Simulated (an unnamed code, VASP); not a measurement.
# One calculation of Pb3Cl, two programs

```
Pb Cl
1.0
     4.95334    0.00000    0.00000
     0.00000    4.95334    0.00000
     0.00000    0.00000    4.95334
Pb Cl
3 1
Direct
  0.00000 0.50000 0.50000
  0.50000 0.00000 0.50000
  0.50000 0.50000 0.00000
  0.00000 0.00000 0.00000
```

Alike in both runs: functional PBE; k mesh 10 × 10 × 10; occupations gaussian, width 0.1 eV; no spin polarisation.

The unnamed code relaxed the structure, and its values are those at the end. VASP's run is a single point on that final structure, the one shown.

```csv
,VASP,unnamed code
version,VASP 6.6.1,unnamed code
potentials or method,"VASP PAW PBE potentials, release 64 (Pb_d, Cl)","scalar-relativistic, plane waves, PAW"
plane-wave cutoff (eV),520,420
valence electrons in the cell,49,49
```

```tsv
	VASP	unnamed code	unnamed code less VASP
gap on the k mesh at the Fermi level (eV)	none	none	-
pressure (GPa)	-0.1	0.0	+0.06
```

A gap of «none» marks a metal or a gap that the smearing closes. With one functional, cell and mesh, what is left measures potentials, basis and numerics.

Spin-orbit coupling is off throughout.

Run times:

|  | unnamed code | VASP |
| --- | --- | --- |
| wall time | 45 s | not given |
| run on | 1 thread | 1 core |
| processor | Arm Neoverse V1 | Intel Xeon 6975P-C (Granite Rapids) |
| launch command | `dft run input.yaml --threads 1 --pin off --max-ram 2560MiB --backend cpu --events-out ev --progress --plain --runs-dir out` | `mpirun -np 1 vasp_std > vasp.out` |

Each run was timed once on a host shared with other jobs, which can slow it. The unnamed code's time covers its whole relaxation, of 3 steps. The unnamed code was a development build.
